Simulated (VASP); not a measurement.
# TiC (Fm-3m) in VASP: single point with PBEsol

Aim: the single point of TiC with PBEsol.

Everything below comes from runs of VASP 6.6.1. Logs are shortened: lines on timing, memory, paths and dates and some standing lists are left out, and cuts for length are marked.

## (1) The cell of the first run

The structure is cubic, space group Fm-3m (No. 225). Conventional cell: a = 4.293 Å, b = 4.293 Å, c = 4.293 Å, α = 90.00°, β = 90.00°, γ = 90.00°. Within 2.8 Å of Ti (site symmetry m-3m) lie 6 C at 2.15 Å. C (site symmetry m-3m) has 6 Ti at 2.15 Å within 2.8 Å.

## (2) Single point, PBEsol

Input file INCAR:

```
ALGO = Normal
EDIFF = 1E-6
ENCUT = 600
GGA = PS
GGA_COMPAT = False
ISIF = 2
ISMEAR = 0
LASPH = True
LCHARG = False
LREAL = False
LWAVE = False
NBANDS = 15
NELM = 120
PREC = Accurate
SIGMA = 0.1
```

Input file KPOINTS:

```
k-points
0
Gamma
  16 16 16
```

Input file POSCAR:

```
TiC
1.0
    0.0000000000      2.1464557865      2.1464557865
    2.1464557865      0.0000000000      2.1464557865
    2.1464557865      2.1464557865      0.0000000000
Ti C
1 1
Direct
    0.0000000000      0.0000000000      0.0000000000
    0.5000000000      0.5000000000      0.5000000000
```

Potentials or basis: VASP PAW PBE potentials, release 64 (Ti_sv, C).

Run with:

```
$ cat potpaw_PBE.64/Ti_sv/POTCAR potpaw_PBE.64/C/POTCAR > POTCAR
$ mpirun -np 1 vasp_std > vasp.out
```

OUTCAR:

```text
EDIFF = 1E-6
   ENCUT = 600
   GGA = PS
   ISIF = 2
   ISMEAR = 0
   LASPH = True
   LREAL = False
   NELM = 120
   PREC = Accurate

 ion  position               nearest neighbor table
   1  0.000  0.000  0.000-   2 2.15   2 2.15   2 2.15   2 2.15   2 2.15   2 2.15
   2  0.500  0.500  0.500-   1 2.15   1 2.15   1 2.15   1 2.15   1 2.15   1 2.15

  LATTYP: Found a face centered cubic cell.
 ALAT       =     4.2929115730

  Lattice vectors:

 A1 = (   0.0000000000,   2.1464557865,   2.1464557865)
 A2 = (   2.1464557865,   0.0000000000,   2.1464557865)
 A3 = (   2.1464557865,   2.1464557865,   0.0000000000)

Analysis of symmetry for initial positions (statically):
=====================================================================
 Subroutine PRICEL returns:
 Original cell was already a primitive cell.

 Routine SETGRP: Setting up the symmetry group for a
 face centered cubic supercell.

 Subroutine GETGRP returns: Found 48 space group operations
 (whereof 48 operations were pure point group operations)
 out of a pool of 48 trial point group operations.

The static configuration has the point symmetry O_h .

Analysis of symmetry for dynamics (positions and initial velocities):
=====================================================================
 Subroutine PRICEL returns:
 Original cell was already a primitive cell.

 Routine SETGRP: Setting up the symmetry group for a
 face centered cubic supercell.

 Subroutine GETGRP returns: Found 48 space group operations
 (whereof 48 operations were pure point group operations)
 out of a pool of 48 trial point group operations.

The dynamic configuration has the point symmetry O_h .

 Subroutine INISYM returns: Found 48 space group operations
 (whereof 48 operations are pure point group operations),
 and found     1 'primitive' translations

----------------------------------------------------------------------------------------

                                     Primitive cell

  volume of cell :      19.7786

  direct lattice vectors                    reciprocal lattice vectors
     0.000000000  2.146455786  2.146455786    -0.232942138  0.232942138  0.232942138
     2.146455786  0.000000000  2.146455786     0.232942138 -0.232942138  0.232942138
     2.146455786  2.146455786  0.000000000     0.232942138  0.232942138 -0.232942138

  length of vectors
     3.035546884  3.035546884  3.035546884     0.403467618  0.403467618  0.403467618

  position of ions in fractional coordinates (direct lattice)
     0.000000000  0.000000000  0.000000000
     0.500000000  0.500000000  0.500000000

  ion indices of the primitive-cell ions
   primitive index   ion index
                 1           1
[... 87 lines left out ...]
   EFERMI =   0.00;   METHOD = LEGACY
   ISMEAR =     0;   SIGMA  =   0.10  broadening in eV -4-tet -1-fermi 0-gaus
   EFERMI_NEDOS =   21; number of points for ismear=-14 and -15
   IALGO  =     38    algorithm
   IMIX   =      4    mixing-type and parameters
     AMIX     =   0.40;   BMIX     =  1.00
     AMIX_MAG =   1.60;   BMIX_MAG =  1.00
  volume/ion in A,a.u.               =       9.89        66.74
  Fermi-wavevector in a.u.,A,eV,Ry     =   1.525397  2.882582 31.658525  2.326836
  Thomas-Fermi vector in A             =   2.633573
   LORBIT       =      0    0 simple, 1 ext, 2 COOP (PROOUT), +10 PAW based schemes
   GGA     = PS    functional components
   LHFCALC =     F    Hartree Fock is set to
   AEXX    =    0.0000 exact exchange contribution
   IVDW    =     0    specifies the selected vdW correction
   LEPSILON=     F    determine dielectric tensor
   LRPA    =     F    only Hartree local field effects (RPA)
 non-spin polarized calculation
 Gauss-broadening in eV      SIGMA  =   0.10
  energy-cutoff  :      600.00
  volume of cell :       19.78
 maximum number of plane-waves:       684
   NGX = 13   NGY = 13   NGZ = 13

 number of electron      16.0000003 magnetization

 Free energy of the ion-electron system (eV)
  ---------------------------------------------------
  ext. energy  EPLUGINS =         0.00000000
  ---------------------------------------------------
  free energy    TOTEN  =       -19.80274002 eV

  energy without entropy =      -19.80079238  energy(sigma->0) =      -19.80176620

 E-fermi :   9.6075     XC(G=0): -12.9996

 val. band max:        9.5970108845   @ k =   0.1250   0.1250   0.0000
 cond. band min:       9.6087737249   @ k =   0.1250   0.0625   0.0000
 fundamental gap:      0.0117628404
 Fermi energy:         9.6075310503

 k-point     1 :       0.0000    0.0000    0.0000
  band No.  band energies     occupation
      1     -46.6329      2.00000
      2     -22.7452      2.00000
      3     -22.7452      2.00000
      4     -22.7452      2.00000
      5      -2.8732      2.00000
      6      10.2915      0.00000
      7      10.2915      0.00000
      8      10.2915      0.00000
      9      11.3568      0.00000
     10      11.3568      0.00000
     11      11.3568      0.00000
     12      11.4022      0.00000
     13      11.4022      0.00000
     14      20.4942      0.00000
[... 401 lines left out ...]
      2     -22.7981      2.00000
      3     -22.7598      2.00000
      4     -22.7465      2.00000
      5      -2.6302      2.00000
      6       9.3878      1.99812
      7       9.5601      1.49790
      8       9.5937      1.15469
      9      10.4075      0.00000
     10      11.0328      0.00000
     11      11.9556      0.00000
     12      12.5520      0.00000
     13      13.4406      0.00000
     14      20.8932      0.00000
     15      23.7737      0.00000

 [... further k-points ...]

------------------------ aborting loop because EDIFF is reached ----------------------------------------

  FORCE on cell =-STRESS in cart. coord.  units (eV):
  Direction    XX          YY          ZZ          XY          YZ          ZX
  --------------------------------------------------------------------------------------
  -------------------------------------------------------------------------------------
  Total        0.0295872      0.0295872      0.0295872      0.0000000      0.0000000     -0.0000000
  in kB        2.3967248      2.3967248      2.3967248      0.0000000      0.0000000     -0.0000000
  external PRESSURE =       2.3967248 kB  Pullay stress =       0.0000000 kB

 VOLUME and BASIS-vectors are now :
 -----------------------------------------------------------------------------
  energy-cutoff  :      600.00
  volume of cell :       19.78
      direct lattice vectors                 reciprocal lattice vectors
     0.000000000  2.146455786  2.146455786    -0.232942138  0.232942138  0.232942138
     2.146455786  0.000000000  2.146455786     0.232942138 -0.232942138  0.232942138
     2.146455786  2.146455786  0.000000000     0.232942138  0.232942138 -0.232942138

 POSITION                                       TOTAL-FORCE (eV/Angst)
 -----------------------------------------------------------------------------------
      0.00000      0.00000      0.00000        -0.000000     -0.000000      0.000000
      2.14646      2.14646      2.14646         0.000000      0.000000     -0.000000
 -----------------------------------------------------------------------------------
    total drift:                                0.000000     -0.000000     -0.000000

  FREE ENERGIE OF THE ION-ELECTRON SYSTEM (eV)
  ---------------------------------------------------
  free  energy   TOTEN  =       -19.8027400213 eV

  energy  without entropy=      -19.8007923770  energy(sigma->0) =      -19.80176620
```

OSZICAR:

```text
N       E                     dE             d eps       ncg     rms          rms(c)
DAV:   1     0.124425996624E+03    0.12443E+03   -0.86106E+03  4350   0.142E+03
DAV:   2    -0.169504426395E+02   -0.14138E+03   -0.13224E+03  4672   0.353E+02
DAV:   3    -0.249134859969E+02   -0.79630E+01   -0.78308E+01  5651   0.803E+01
DAV:   4    -0.251532080038E+02   -0.23972E+00   -0.23948E+00  5384   0.129E+01
DAV:   5    -0.251601512557E+02   -0.69433E-02   -0.69425E-02  5754   0.185E+00    0.190E+01
DAV:   6    -0.203301911180E+02    0.48300E+01   -0.10991E+01  6188   0.562E+01    0.655E+00
DAV:   7    -0.198387930365E+02    0.49140E+00   -0.18551E+00  5089   0.192E+01    0.518E+00
DAV:   8    -0.198058231717E+02    0.32970E-01   -0.11748E-01  5051   0.419E+00    0.273E+00
DAV:   9    -0.198071887301E+02   -0.13656E-02   -0.73407E-02  5711   0.313E+00    0.929E-01
DAV:  10    -0.198041206277E+02    0.30681E-02   -0.95819E-03  5588   0.147E+00    0.578E-01
DAV:  11    -0.198027759853E+02    0.13446E-02   -0.27151E-03  5037   0.735E-01    0.874E-02
DAV:  12    -0.198027459881E+02    0.29997E-04   -0.23562E-04  4966   0.169E-01    0.346E-02
DAV:  13    -0.198027402692E+02    0.57190E-05   -0.13476E-05  5491   0.343E-02    0.416E-03
DAV:  14    -0.198027400213E+02    0.24792E-06   -0.46599E-07  3586   0.964E-03
   1 F= -.19802740E+02 E0= -.19801766E+02  d E =-.194764E-02
```

stdout:

```text
POSCAR found type information on POSCAR TiC
 POSCAR found :  2 types and       2 ions
 scaLAPACK will be used
 -----------------------------------------------------------------------------
|                                                                             |
|                                                                             |
|     You enforced a specific xc type in the INCAR file but a different       |
|     I HOPE YOU KNOW WHAT YOU ARE DOING!                                     |
|                                                                             |
 -----------------------------------------------------------------------------

 LDA part: xc-table for (Slater+PW92), standard interpolation
 POSCAR, INCAR and KPOINTS ok, starting setup
 FFT: planning ... GRIDC
 FFT: planning ... GRID_SOFT
 FFT: planning ... GRID
 WAVECAR not read
 entering main loop
```

Wall time 19 s (1 thread of Intel Xeon 8481C, shared host); peak memory 0.18 GiB.

Results:

| Item | Value |
| --- | --- |
| Free energy | -19.8027 eV |
| Pressure | 0.2 GPa |
| Band gap on the k mesh | zero (bands 8 and 9 overlap by 1.09 eV) |

Levels at points of the mesh, in eV from the Fermi level:
```
           k point  band 5  band 6  band 7  band 8  band 9  band 10  band 11  band 12
(0.00, 0.00, 0.00)  -12.48    0.68    0.68    0.68    1.75     1.75     1.75     1.79
(0.50, 0.00, 0.00)   -8.83   -5.99   -2.97   -2.97    3.04     3.04     4.27     8.32
(0.50, 0.50, 0.00)  -10.16   -3.45   -1.74    0.01    0.01     2.85     3.67     3.67
```

Caveat: the PAW data sets were made with another functional, which shifts forces and pressure a little.
